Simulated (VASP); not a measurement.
# Zr in VASP: single point with PBEsol+D4

Aim: the single point of Zr with PBEsol+D4.

All numbers are computed with VASP 6.6.1; they aren't measurements. Logs are shortened: lines on timing, memory, paths and dates and some standing lists are left out, and cuts for length are marked.

## (1) The cell of the first run

The cell holds a slab with vacuum, 3 atoms: a = 3.185 Å, b = 3.185 Å, c = 33.191 Å, α = 90.00°, β = 90.00°, γ = 120.00°.

## (2) Single point, PBEsol+D4

File INCAR:

```
SYSTEM = Zr
ALGO = Normal
DIPOL = 0.5 0.5 0.406
EDIFF = 1E-6
ENCUT = 400
GGA = PS
GGA_COMPAT = .False.
IDIPOL = 3
ISIF = 2
ISMEAR = 1
IVDW = 13
LASPH = .True.
LCHARG = .False.
LDIPOL = .True.
LREAL = .False.
LWAVE = .False.
NBANDS = 25
NELM = 120
NELMDL = -8
PREC = Accurate
SIGMA = 0.1
```

File KPOINTS:

```
k-points
0
Gamma
  12 12 1
  0 0 0
```

File POSCAR:

```
Zr
1.0
    3.1854261521      0.0000000000      0.0000000000
   -1.5927130761      2.7586599696      0.0000000000
    0.0000000000      0.0000000000     33.1912758847
Zr
3
Direct
    0.3333333333      0.6666666667      0.3314123879
    0.6666666667      0.3333333333      0.4033210304
    0.3333333333      0.6666666667      0.4818844332
```

Potentials or basis: VASP PAW PBE potentials, release 64 (Zr_sv).

Command:

```sh
cat potpaw_PBE.64/Zr_sv/POTCAR > POTCAR
mpirun -np 1 vasp_std > vasp.out
```

OUTCAR:

```text
SYSTEM = Zr
   EDIFF = 1E-6
   ENCUT = 400
   GGA = PS
   ISIF = 2
   ISMEAR = 1
   IVDW = 13
   LASPH = .True.
   LREAL = .False.
   NELM = 120
   NELMDL = -8
   PREC = Accurate

 ion  position               nearest neighbor table
   1  0.333  0.667  0.331-   2 3.01   2 3.01   2 3.01
   2  0.667  0.333  0.403-   1 3.01   1 3.01   1 3.01   3 3.19   3 3.19   3 3.19
   3  0.333  0.667  0.482-   2 3.19   2 3.19   2 3.19

  LATTYP: Found a hexagonal cell.
 ALAT       =     3.1854261521
 C/A-ratio  =    10.4197285700

  Lattice vectors:

 A1 = (   3.1854261521,   0.0000000000,   0.0000000000)
 A2 = (  -1.5927130761,   2.7586599696,   0.0000000000)
 A3 = (   0.0000000000,   0.0000000000,  33.1912758847)

Analysis of symmetry for initial positions (statically):
=====================================================================
 Subroutine PRICEL returns:
 Original cell was already a primitive cell.

 Routine SETGRP: Setting up the symmetry group for a
 hexagonal supercell.

 Subroutine GETGRP returns: Found  6 space group operations
 (whereof  6 operations were pure point group operations)
 out of a pool of 24 trial point group operations.

The static configuration has the point symmetry C_3v.

Analysis of symmetry for dynamics (positions and initial velocities):
=====================================================================
 Subroutine PRICEL returns:
 Original cell was already a primitive cell.

 Routine SETGRP: Setting up the symmetry group for a
 hexagonal supercell.

 Subroutine GETGRP returns: Found  6 space group operations
 (whereof  6 operations were pure point group operations)
 out of a pool of 24 trial point group operations.

The dynamic configuration has the point symmetry C_3v.

 Subroutine INISYM returns: Found  6 space group operations
 (whereof  6 operations are pure point group operations),
 and found     1 'primitive' translations

----------------------------------------------------------------------------------------

                                     Primitive cell

  volume of cell :     291.6686

  direct lattice vectors                    reciprocal lattice vectors
     3.185426152  0.000000000  0.000000000     0.313929739  0.181247419  0.000000000
    -1.592713076  2.758659970  0.000000000     0.000000000  0.362494838  0.000000000
     0.000000000  0.000000000 33.191275885     0.000000000  0.000000000  0.030128399

  length of vectors
     3.185426152  3.185426152 33.191275885     0.362494838  0.362494838  0.030128399

  position of ions in fractional coordinates (direct lattice)
     0.333333333  0.666666667  0.331412388
     0.666666667  0.333333333  0.403321030
     0.333333333  0.666666667  0.481884433

  ion indices of the primitive-cell ions
   primitive index   ion index
                 1           1
                 2           2
                 3           3

----------------------------------------------------------------------------------------

 KPOINTS: k-points

Automatic generation of k-mesh.
 Grid dimensions read from file:
 generate k-points for:   12   12    1

 Generating k-lattice:

  Cartesian coordinates                     Fractional coordinates (reciprocal lattice)
     0.026160812  0.015103952  0.000000000     0.083333333  0.000000000  0.000000000
     0.000000000  0.030207903  0.000000000     0.000000000  0.083333333  0.000000000
     0.000000000  0.000000000  0.030128399     0.000000000  0.000000000  1.000000000

  Length of vectors
     0.030207903  0.030207903  0.030128399

  Shift w.r.t. Gamma in fractional coordinates (k-lattice)
     0.000000000  0.000000000  0.000000000

 Subroutine IBZKPT returns following result:
 ===========================================

 Found     19 irreducible k-points:

 Following reciprocal coordinates:
            Coordinates               Weight
  0.000000  0.000000  0.000000      1.000000
  0.083333 -0.000000  0.000000      6.000000
  0.166667  0.000000  0.000000      6.000000
  0.250000  0.000000  0.000000      6.000000
  0.333333  0.000000  0.000000      6.000000
  0.416667 -0.000000  0.000000      6.000000
[... 11 lines left out ...]
  0.333333  0.250000  0.000000     12.000000
  0.333333  0.333333  0.000000      2.000000
   k-points           NKPTS =     19   k-points in BZ     NKDIM =     19   number of bands    NBANDS=     25
   number of dos      NEDOS =    301   number of ions     NIONS =      3
   total plane-waves  NPLWV = 129024
   dimension x,y,z NGX =    24 NGY =   24 NGZ =  224
   dimension x,y,z NGXF=    48 NGYF=   48 NGZF=  448
   ions per type =               3
   NGX,Y,Z   is equivalent  to a cutoff of  12.53, 12.53, 11.22 a.u.
   NGXF,Y,Z  is equivalent  to a cutoff of  25.05, 25.05, 22.44 a.u.
 SYSTEM =  Zr
   PREC   = accura    normal or accurate (medium, high low for compatibility)
   ISTART =      0    job   : 0-new  1-cont  2-samecut
   ICHARG =      2    charge: 1-file 2-atom 10-const
   ISPIN  =      1    spin polarized calculation?
   LNONCOLLINEAR =      F non collinear calculations
   LSORBIT =      F    spin-orbit coupling
   LASPH  =      T    aspherical Exc in radial PAW
   ENCUT  =  400.0 eV  29.40 Ry    5.42 a.u.   5.19  5.19 54.13*2*pi/ulx,y,z
   NELM   =    120;   NELMIN=  2; NELMDL= -8     # of ELM steps
   EDIFF  = 0.1E-05   stopping-criterion for ELM
   LREAL  =      F    real-space projection
   EDIFFG = 0.1E-04   stopping-criterion for IOM
   NSW    =      0    number of steps for IOM
   IBRION =     -1    ionic relax: 0-MD 1-quasi-New 2-CG
   NFREE  =      0    steps in history (QN), initial steepest desc. (CG)
   ISIF   =      2    stress and relaxation
   ISYM   =      2    0-nonsym 1-usesym 2-fastsym
   POTIM  = 0.5000    time-step for ionic-motion
   TEBEG  =    0.0;   TEEND  =   0.0 temperature during run
   PSTRESS=    0.0 pullay stress
   NELECT =      36.0000    total number of electrons
   NUPDOWN=      -1.0000    fix difference up-down
   EMIN   =  10.00;   EMAX   =-10.00  energy-range for DOS
   EFERMI =   0.00;   METHOD = LEGACY
   ISMEAR =     1;   SIGMA  =   0.10  broadening in eV -4-tet -1-fermi 0-gaus
   EFERMI_NEDOS =   21; number of points for ismear=-14 and -15
   IALGO  =     38    algorithm
   IMIX   =      4    mixing-type and parameters
     AMIX     =   0.40;   BMIX     =  1.00
     AMIX_MAG =   1.60;   BMIX_MAG =  1.00
  volume/ion in A,a.u.               =      97.22       656.09
  Fermi-wavevector in a.u.,A,eV,Ry     =   0.815103  1.540321  9.039612  0.664393
  Thomas-Fermi vector in A             =   1.925130
   LORBIT       =      0    0 simple, 1 ext, 2 COOP (PROOUT), +10 PAW based schemes
   GGA     = PS    functional components
   LHFCALC =     F    Hartree Fock is set to
   AEXX    =    0.0000 exact exchange contribution
   IVDW    =    13    specifies the selected vdW correction
   LEPSILON=     F    determine dielectric tensor
   LRPA    =     F    only Hartree local field effects (RPA)
 non-spin polarized calculation
 Methfessel and Paxton  Order N= 1 SIGMA  =   0.10
  energy-cutoff  :      400.00
  volume of cell :      291.67
 maximum number of plane-waves:      5337
 NGX is ok and might be reduce to    24

 dipolmoment           0.000000      0.000000      0.019108 electrons x Angstroem

 number of electron      36.0000000 magnetization

 dipolmoment           0.000000      0.000000     -0.009601 electrons x Angstroem

 Free energy of the ion-electron system (eV)
  ---------------------------------------------------
  ext. energy  EPLUGINS =         0.00000000
  ---------------------------------------------------
  free energy    TOTEN  =       -25.28602214 eV

  energy without entropy =      -25.28617084  energy(sigma->0) =      -25.28607170

 E-fermi :  -1.0906     XC(G=0):  -3.2476

 val. band max:       -1.0933893474   @ k =   0.4167   0.0833   0.0000
 cond. band min:      -1.0714913688   @ k =   0.0833  -0.0000   0.0000
 fundamental gap:      0.0218979786
 Fermi energy:        -1.0906222383

 k-point     1 :       0.0000    0.0000    0.0000
  band No.  band energies     occupation
      1     -49.8132      2.00000
      2     -49.7551      2.00000
      3     -49.3104      2.00000
      4     -28.1879      2.00000
      5     -27.9296      2.00000
      6     -27.4190      2.00000
[... 17 lines left out ...]
     24       0.3559     -0.00000
     25       0.3952     -0.00000

 k-point     2 :       0.0833   -0.0000    0.0000
  band No.  band energies     occupation
      1     -49.8064      2.00000
      2     -49.7478      2.00000
      3     -49.3044      2.00000
      4     -28.1708      2.00000
      5     -27.9267      2.00000
      6     -27.4752      2.00000
[... 17 lines left out ...]
     24       0.4176     -0.00000
     25       0.5192     -0.00000

 k-point     3 :       0.1667    0.0000    0.0000
  band No.  band energies     occupation
      1     -49.7876      2.00000
      2     -49.7276      2.00000
      3     -49.2881      2.00000
      4     -28.1248      2.00000
      5     -27.9223      2.00000
      6     -27.6257      2.00000
[... 17 lines left out ...]
     24       0.5468     -0.00000
     25       0.9914      0.00000

 k-point     4 :       0.2500    0.0000    0.0000
  band No.  band energies     occupation
      1     -49.7620      2.00000
      2     -49.6999      2.00000
      3     -49.2657      2.00000
      4     -28.0711      2.00000
      5     -27.9311      2.00000
      6     -27.8149      2.00000
[... 17 lines left out ...]
     24       1.1686      0.00000
     25       1.4898      0.00000
[... 337 lines left out ...]
 k-point    17 :       0.2500    0.2500    0.0000
  band No.  band energies     occupation
      1     -49.7104      2.00000
      2     -49.6437      2.00000
      3     -49.2207      2.00000
      4     -28.1048      2.00000
      5     -28.0437      2.00000
      6     -27.9807      2.00000
[... 17 lines left out ...]
     24       1.8704      0.00000
     25       2.1010      0.00000

 k-point    18 :       0.3333    0.2500    0.0000
  band No.  band energies     occupation
      1     -49.7009      2.00000
      2     -49.6333      2.00000
      3     -49.2124      2.00000
      4     -28.1046      2.00000
      5     -28.0594      2.00000
      6     -27.9764      2.00000
[... 17 lines left out ...]
     24       2.3026      0.00000
     25       2.4997      0.00000

 k-point    19 :       0.3333    0.3333    0.0000
  band No.  band energies     occupation
      1     -49.6974      2.00000
      2     -49.6295      2.00000
      3     -49.2094      2.00000
      4     -28.0421      2.00000
      5     -27.9869      2.00000
      6     -27.9655      2.00000
[... 17 lines left out ...]
     24       2.3930      0.00000
     25       2.6607      0.00000

------------------------ aborting loop because EDIFF is reached ----------------------------------------

 vacuum level on the upper side and lower side of the slab       (xc-potential included)        -0.105         0.089

  DFT-D4 for vdW energy calculation

  Edisp (eV):   -0.23507

  FORCE on cell =-STRESS in cart. coord.  units (eV):
  Direction    XX          YY          ZZ          XY          YZ          ZX
  --------------------------------------------------------------------------------------
  -------------------------------------------------------------------------------------
  Total      -2.37503    -2.37503    -0.68480     0.00000     0.00000     0.00000
  in kB     -13.04639   -13.04639    -3.76170     0.00000     0.00000     0.00000
  external pressure =       -9.95 kB  Pullay stress =        0.00 kB

 VOLUME and BASIS-vectors are now :
 -----------------------------------------------------------------------------
  energy-cutoff  :      400.00
  volume of cell :      291.67
      direct lattice vectors                 reciprocal lattice vectors
     3.185426152  0.000000000  0.000000000     0.313929739  0.181247419  0.000000000
    -1.592713076  2.758659970  0.000000000     0.000000000  0.362494838  0.000000000
     0.000000000  0.000000000 33.191275885     0.000000000  0.000000000  0.030128399

 POSITION                                       TOTAL-FORCE (eV/Angst)
 -----------------------------------------------------------------------------------
     -0.00000      1.83911     11.00000        -0.000000     -0.000000     -0.214501
      1.59271      0.91955     13.38674         0.000000      0.000000      0.626883
     -0.00000      1.83911     15.99436         0.000000      0.000000     -0.412382
 -----------------------------------------------------------------------------------
    total drift:                                0.000000     -0.000000     -0.000055

  FREE ENERGIE OF THE ION-ELECTRON SYSTEM (eV)
  ---------------------------------------------------
  free  energy   TOTEN  =       -25.5210925540 eV

  energy  without entropy=      -25.5212412543  energy(sigma->0) =      -25.52114212

 vacuum level on the upper side and lower side of the slab         3.072         3.270
```

It took 3.3 min on 1 thread of Intel Xeon (Emerald Rapids), shared host; peak memory 0.34 GiB.

What came out:

* Free energy: -25.5211 eV
* Largest force: 0.627 eV/Å
* Band gap on the k mesh: zero (bands 18 and 19 overlap by 1.08 eV)
* Dispersion energy per atom: -0.078 eV

Forces in eV/Å, atoms in the order of the input:
```
Zr   0.000  0.000 -0.215
Zr   0.000  0.000  0.627
Zr   0.000  0.000 -0.412
```

Caveat: the PAW data sets were made with another functional, which shifts forces and pressure a little.

The gap in the log of VASP goes by the Fermi energy; the results here count the filled bands.